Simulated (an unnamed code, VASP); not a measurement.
BaO in VASP and in the unnamed code

Contents of INCAR:

```
SYSTEM = BaO
PREC = Accurate
ENCUT = 600
EDIFF = 1E-6
ISMEAR = 0
SIGMA = 0.1
LREAL = .False.
LASPH = .True.
NELM = 120
ALGO = Normal
ISIF = 2
LWAVE = .False.
LCHARG = .True.
GGA = PE
LELF = .True.
LVHAR = .True.
NBANDS = 15
GGA_COMPAT = .False.
```

KPOINTS

```
regular mesh
0
Gamma
  6 6 6
  0 0 0
```

Contents of POSCAR:

```
BaO
1.0
    0.0000000000      2.7695000000      2.7695000000
    2.7695000000      0.0000000000      2.7695000000
    2.7695000000      2.7695000000      0.0000000000
Ba O
1 1
Direct
    0.0000000000      0.0000000000      0.0000000000
    0.5000000000      0.5000000000      0.5000000000
```

Input for the unnamed code:

```yaml
crystal:
  lattice:
    - [0.0, 2.7695, 2.7695]
    - [2.7695, 0.0, 2.7695]
    - [2.7695, 2.7695, 0.0]
  atoms:
    - { symbol: Ba, position: [0.0, 0.0, 0.0] }
    - { symbol: O, position: [0.5, 0.5, 0.5] }
basis:
  ecutwfc: 420
kpoints:
  mp_grid: { grid: [6, 6, 6] }
hamiltonian:
  xc: pbe
  pseudopotentials: { kind: paw, paw: { folder: soft_1 } }
scf:
  occupations: { method: gaussian, width: 0.1 }
output:
  forces: true
  stress: true
  eigenvalues: true
```

Alike in both runs: task single point; functional PBE; k mesh 6 × 6 × 6; occupations gaussian, width 0.1 eV; no spin polarisation.

|  | VASP | unnamed code |
| --- | --- | --- |
| version | VASP 6.6.1 | unnamed code |
| potentials or method | VASP PAW PBE potentials, release 64 (Ba_sv, O) | scalar-relativistic, plane waves, PAW |
| plane-wave cutoff (eV) | 600 | 420 |
| valence electrons in the cell | 16 | 16 |

|  | VASP | unnamed code | unnamed code less VASP |
| --- | --- | --- | --- |
| gap on the k mesh at the Fermi level (eV) | 1.98 | 2.04 | +0.067 |
| least direct gap on the mesh (eV) | 1.98 | 2.04 | +0.067 |
| pressure (GPa) | 3.0 | 1.4 | -1.62 |

Spin-orbit coupling is off throughout.

Time and hardware:

|  | VASP | unnamed code |
| --- | --- | --- |
| wall time | not given | 0.44 s |
| run on | 1 core | 4 threads |
| processor | Intel Xeon 8259CL | Intel Xeon Platinum 8259CL (Skylake/Cascade Lake) |
| launch command | `mpirun -np 1 vasp_std > vasp.out` | `dft run input.yaml --threads 4 --pin off --max-ram 10240MiB --backend cpu --events-out ev --progress --plain --runs-dir out` |

Each time is that of a single run on a host shared with other jobs, which can slow it. A run may also have computed things that aren't shown. The unnamed code was a development build. These times show the scale of the cost.
